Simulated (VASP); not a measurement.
# BP in VASP: further runs

The runs below take BP through single point, with PBE.

Everything below comes from runs of VASP 6.6.1. Logs are shortened: lines on timing, memory, paths and dates and some standing lists are left out, and cuts for length are marked.

## 1. The cell of the first run

The cell holds a slab with vacuum, 2 atoms: a = 3.214 Å, b = 3.214 Å, c = 28.000 Å, α = 90.00°, β = 90.00°, γ = 120.00°.

## 2. Single point, PBE

INCAR

```
SYSTEM = BP
PREC = Accurate
ENCUT = 420
EDIFF = 1E-6
ISMEAR = 0
SIGMA = 0.1
LREAL = .FALSE.
LASPH = .TRUE.
NELM = 120
ALGO = Normal
ISIF = 2
LWAVE = .FALSE.
LCHARG = .FALSE.
LDIPOL = .TRUE.
IDIPOL = 3
DIPOL = 0.5 0.5 0.500
GGA = PE
NBANDS = 11
GGA_COMPAT = .FALSE.
NELMDL = -8
```

KPOINTS

```
Automatic mesh
0
G
  9 9 1
  0 0 0
```

POSCAR

```
BP
1.0
    3.2144541868      0.0000000000      0.0000000000
   -1.6072270934      2.7837989851      0.0000000000
    0.0000000000      0.0000000000     28.0000000000
B P
1 1
Direct
    0.3333333333      0.6666666667      0.5000005764
    0.6666666667      0.3333333333      0.4999994236
```

Potentials or basis: VASP PAW PBE potentials, release 64 (B, P).

Launch:

```console
$ cat potpaw_PBE.64/B/POTCAR potpaw_PBE.64/P/POTCAR > POTCAR
$ mpirun -np 1 vasp_std > vasp.out
```

OUTCAR:

```text
SYSTEM = BP
   PREC = Accurate
   ENCUT = 420
   EDIFF = 1E-6
   ISMEAR = 0
   LREAL = .FALSE.
   LASPH = .TRUE.
   NELM = 120
   ISIF = 2
   GGA = PE
   NELMDL = -8

 ion  position               nearest neighbor table
   1  0.333  0.667  0.500-   2 1.86   2 1.86   2 1.86
   2  0.667  0.333  0.500-   1 1.86   1 1.86   1 1.86

  LATTYP: Found a hexagonal cell.
 ALAT       =     3.2144541868
 C/A-ratio  =     8.7106545537

  Lattice vectors:

 A1 = (   3.2144541868,   0.0000000000,   0.0000000000)
 A2 = (  -1.6072270934,   2.7837989851,   0.0000000000)
 A3 = (   0.0000000000,   0.0000000000,  28.0000000000)

Analysis of symmetry for initial positions (statically):
=====================================================================
 Subroutine PRICEL returns:
 Original cell was already a primitive cell.

 Routine SETGRP: Setting up the symmetry group for a
 hexagonal supercell.

 Subroutine GETGRP returns: Found 12 space group operations
 (whereof 12 operations were pure point group operations)
 out of a pool of 24 trial point group operations.

The static configuration has the point symmetry D_3h.

Analysis of symmetry for dynamics (positions and initial velocities):
=====================================================================
 Subroutine PRICEL returns:
 Original cell was already a primitive cell.

 Routine SETGRP: Setting up the symmetry group for a
 hexagonal supercell.

 Subroutine GETGRP returns: Found 12 space group operations
 (whereof 12 operations were pure point group operations)
 out of a pool of 24 trial point group operations.

The dynamic configuration has the point symmetry D_3h.

 Subroutine INISYM returns: Found 12 space group operations
 (whereof 12 operations are pure point group operations),
 and found     1 'primitive' translations

----------------------------------------------------------------------------------------

                                     Primitive cell

  volume of cell :     250.5550

  direct lattice vectors                    reciprocal lattice vectors
     3.214454187  0.000000000  0.000000000     0.311094805  0.179610670  0.000000000
    -1.607227093  2.783798985  0.000000000     0.000000000  0.359221339  0.000000000
     0.000000000  0.000000000 28.000000000     0.000000000  0.000000000  0.035714286

  length of vectors
     3.214454187  3.214454187 28.000000000     0.359221339  0.359221339  0.035714286
[... 80 lines left out ...]
   NUPDOWN=      -1.0000    fix difference up-down
   EMIN   =  10.00;   EMAX   =-10.00  energy-range for DOS
   EFERMI =   0.00;   METHOD = LEGACY
   ISMEAR =     0;   SIGMA  =   0.10  broadening in eV -4-tet -1-fermi 0-gaus
   EFERMI_NEDOS =   21; number of points for ismear=-14 and -15
   IALGO  =     38    algorithm
   IMIX   =      4    mixing-type and parameters
     AMIX     =   0.40;   BMIX     =  1.00
     AMIX_MAG =   1.60;   BMIX_MAG =  1.00
  volume/ion in A,a.u.               =     125.28       845.41
  Fermi-wavevector in a.u.,A,eV,Ry     =   0.519362  0.981452  3.669998  0.269737
  Thomas-Fermi vector in A             =   1.536700
   LORBIT       =      0    0 simple, 1 ext, 2 COOP (PROOUT), +10 PAW based schemes
   GGA     = PE    functional components
   LHFCALC =     F    Hartree Fock is set to
   AEXX    =    0.0000 exact exchange contribution
   IVDW    =     0    specifies the selected vdW correction
   LEPSILON=     F    determine dielectric tensor
   LRPA    =     F    only Hartree local field effects (RPA)
 non-spin polarized calculation
 Gauss-broadening in eV      SIGMA  =   0.10
  energy-cutoff  :      420.00
  volume of cell :      250.56
 maximum number of plane-waves:      4989
 NGX is ok and might be reduce to    24
   NGX = 11   NGY = 11   NGZ = 93

 number of electron       7.9999999 magnetization

 dipolmoment           0.000000      0.000000      0.000040 electrons x Angstroem

 Free energy of the ion-electron system (eV)
  ---------------------------------------------------
  ext. energy  EPLUGINS =         0.00000000
  ---------------------------------------------------
  free energy    TOTEN  =       -12.17040185 eV

  energy without entropy =      -12.17040185  energy(sigma->0) =      -12.17040185

 E-fermi :  -3.4970     XC(G=0):  -1.5453

 val. band max:       -3.9850860362   @ k =   0.3333   0.3333   0.0000
 cond. band min:      -3.0788150599   @ k =   0.3333   0.3333   0.0000
 fundamental gap:      0.9062709763
 Fermi energy:        -3.4970141083

 k-point     1 :       0.0000    0.0000    0.0000
  band No.  band energies     occupation
      1     -17.6485      2.00000
      2      -8.1130      2.00000
      3      -5.6294      2.00000
      4      -5.6294      2.00000
      5      -0.2109      0.00000
      6       0.6797      0.00000
      7       0.6797      0.00000
      8       0.8991      0.00000
      9       1.1677      0.00000
     10       1.5468      0.00000
     11       1.8655      0.00000
[... 141 lines left out ...]
 k-point    12 :       0.3333    0.3333    0.0000
  band No.  band energies     occupation
      1     -14.2275      2.00000
      2     -11.8779      2.00000
      3     -10.2258      2.00000
      4      -3.9851      2.00000
      5      -3.0788      0.00000
      6       2.4180      0.00000
      7       3.3077      0.00000
      8       4.5060      0.00000
      9       5.6055      0.00000
     10       6.6278      0.00000
     11       6.7202      0.00000

------------------------ aborting loop because EDIFF is reached ----------------------------------------

 vacuum level on the upper side and lower side of the slab       (xc-potential included)        -0.011        -0.012

  FORCE on cell =-STRESS in cart. coord.  units (eV):
  Direction    XX          YY          ZZ          XY          YZ          ZX
  --------------------------------------------------------------------------------------
  -------------------------------------------------------------------------------------
  Total       -0.0540985     -0.0540985     -0.0039396      0.0000000      0.0000000      0.0000000
  in kB       -0.3459334     -0.3459334     -0.0251916      0.0000000      0.0000000      0.0000000
  external PRESSURE =      -0.2390195 kB  Pullay stress =       0.0000000 kB

 VOLUME and BASIS-vectors are now :
 -----------------------------------------------------------------------------
  energy-cutoff  :      420.00
  volume of cell :      250.56
      direct lattice vectors                 reciprocal lattice vectors
     3.214454187  0.000000000  0.000000000     0.311094805  0.179610670  0.000000000
    -1.607227093  2.783798985  0.000000000     0.000000000  0.359221339  0.000000000
     0.000000000  0.000000000 28.000000000     0.000000000  0.000000000  0.035714286

 POSITION                                       TOTAL-FORCE (eV/Angst)
 -----------------------------------------------------------------------------------
     -0.00000      1.85587     14.00002         0.000000      0.000000      0.000000
      1.60723      0.92793     13.99998         0.000000      0.000000      0.000000
 -----------------------------------------------------------------------------------
    total drift:                               -0.000000      0.000000      0.004719

  FREE ENERGIE OF THE ION-ELECTRON SYSTEM (eV)
  ---------------------------------------------------
  free  energy   TOTEN  =       -12.1704018512 eV

  energy  without entropy=      -12.1704018512  energy(sigma->0) =      -12.17040185

 vacuum level on the upper side and lower side of the slab         1.132         1.131
```

OSZICAR:

```text
N       E                     dE             d eps       ncg     rms          rms(c)
DAV:   1     0.493510881741E+02    0.49351E+02   -0.22062E+03   264   0.394E+02
DAV:   2    -0.724945312223E+01   -0.56601E+02   -0.48797E+02   386   0.816E+01
DAV:   3    -0.129450345039E+02   -0.56956E+01   -0.56883E+01   383   0.349E+01
[... 17 lines left out ...]
DAV:  21    -0.121703883711E+02   -0.98029E-05   -0.54328E-07   375   0.221E-03    0.118E-03
DAV:  22    -0.121703988526E+02   -0.10482E-04   -0.40171E-07   353   0.195E-03    0.610E-04
DAV:  23    -0.121704001300E+02   -0.12774E-05   -0.58306E-09   394   0.382E-04    0.627E-04
DAV:  24    -0.121704016764E+02   -0.15464E-05   -0.14240E-08   285   0.381E-04    0.293E-04
DAV:  25    -0.121704018512E+02   -0.17478E-06   -0.77241E-10   342   0.103E-04
   1 F= -.12170402E+02 E0= -.12170402E+02  d E =-.354279E-10
```

It took 29 s on 1 thread of Intel Xeon Platinum 8488C (Sapphire Rapids), shared host; peak memory 0.31 GiB.

Results:

```
Free energy            : -12.1704 eV
Band gap on the k mesh : 0.91 eV
```

Levels at points of the mesh, in eV from the valence-band top:
| k point | band 1 | band 2 | band 3 | band 4 | band 5 | band 6 | band 7 | band 8 |
| --- | --- | --- | --- | --- | --- | --- | --- | --- |
| (0.00, 0.00, 0.00) | -13.66 | -4.13 | -1.64 | -1.64 | 3.77 | 4.66 | 4.66 | 4.88 |

## 3. Single point, PBE

INCAR

```
  PREC = Accurate
  ENCUT = 420
  EDIFF = 1E-6
  ISMEAR = 0
  SIGMA = 0.02
  LREAL = F
  LASPH = T
  NELM = 120
  ALGO = Normal
  ISIF = 2
  LWAVE = F
  LCHARG = F
  LDIPOL = T
  IDIPOL = 3
  DIPOL = 0.5 0.5 0.500
  GGA = PE
  NBANDS = 11
  GGA_COMPAT = F
  NELMDL = -8
```

KPOINTS

```
regular mesh
0
Gamma
  12 12 1
```

POSCAR

```
BP
1.0
    3.2142515458      0.0000000000      0.0000000000
   -1.6071257729      2.7836234929      0.0000000000
    0.0000000000      0.0000000000     28.0000000000
B P
1 1
Direct
    0.3333333333      0.6666666667      0.5000000000
    0.6666666667      0.3333333333      0.5000000000
```

Potentials or basis: VASP PAW PBE potentials, release 64 (B, P).

Launch:

```console
$ cat potpaw_PBE.64/B/POTCAR potpaw_PBE.64/P/POTCAR > POTCAR
$ mpirun -np 1 vasp_std > vasp.out
```

Run time: 40 s. Hardware: 1 thread of Intel Xeon Platinum 8488C (Sapphire Rapids), shared host; peak memory 0.33 GiB.

The run converged. Its results:

* Free energy: -12.1712 eV
* Band gap on the k mesh: 0.91 eV

Levels at points of the mesh, in eV from the valence-band top:
| k point | band 1 | band 2 | band 3 | band 4 | band 5 | band 6 | band 7 | band 8 | band 9 |
| --- | --- | --- | --- | --- | --- | --- | --- | --- | --- |
| (0.00, 0.00, 0.00) | -13.66 | -4.13 | -1.64 | -1.64 | 3.77 | 4.67 | 4.67 | 4.88 | 5.15 |
| (0.50, 0.00, 0.00) | -10.88 | -8.30 | -3.62 | -1.05 | 1.48 | 2.85 | 7.86 | 8.79 | 9.34 |

## 4. Single point, PBE

INCAR

```
PREC = Accurate
ENCUT = 420
EDIFF = 1E-6
ISMEAR = 0
SIGMA = 0.02
LREAL = F
LASPH = T
NELM = 120
ALGO = Normal
ISIF = 2
LWAVE = F
LCHARG = F
LDIPOL = T
IDIPOL = 3
DIPOL = 0.5 0.5 0.500
GGA = PE
NBANDS = 11
GGA_COMPAT = F
NELMDL = -8
```

KPOINTS is that of step 3.

POSCAR

```
BP
1.0
    3.2144541868      0.0000000000      0.0000000000
   -1.6072270934      2.7837989851      0.0000000000
    0.0000000000      0.0000000000     28.0000000000
B P
1 1
Direct
    0.3333333333      0.6666666667      0.5000005764
    0.6666666667      0.3333333333      0.4999994236
```

Launch:

```console
$ cat potpaw_PBE.64/B/POTCAR potpaw_PBE.64/P/POTCAR > POTCAR
$ mpirun -np 1 vasp_std > vasp.out
```

Run time: 41 s. Hardware: 1 thread of Intel Xeon Platinum 8488C (Sapphire Rapids), shared host; peak memory 0.32 GiB.

It converged, with:

| Property | Result |
| --- | --- |
| Free energy | -12.1712 eV |
| Band gap on the k mesh | 0.91 eV |

Levels at points of the mesh, in eV from the valence-band top:
```
           k point  band 1  band 2  band 3  band 4  band 5  band 6  band 7  band 8  band 9
(0.00, 0.00, 0.00)  -13.66   -4.13   -1.64   -1.64    3.78    4.67    4.67    4.89    5.16
(0.50, 0.00, 0.00)  -10.88   -8.30   -3.62   -1.05    1.48    2.85    7.86    8.79    9.34
```
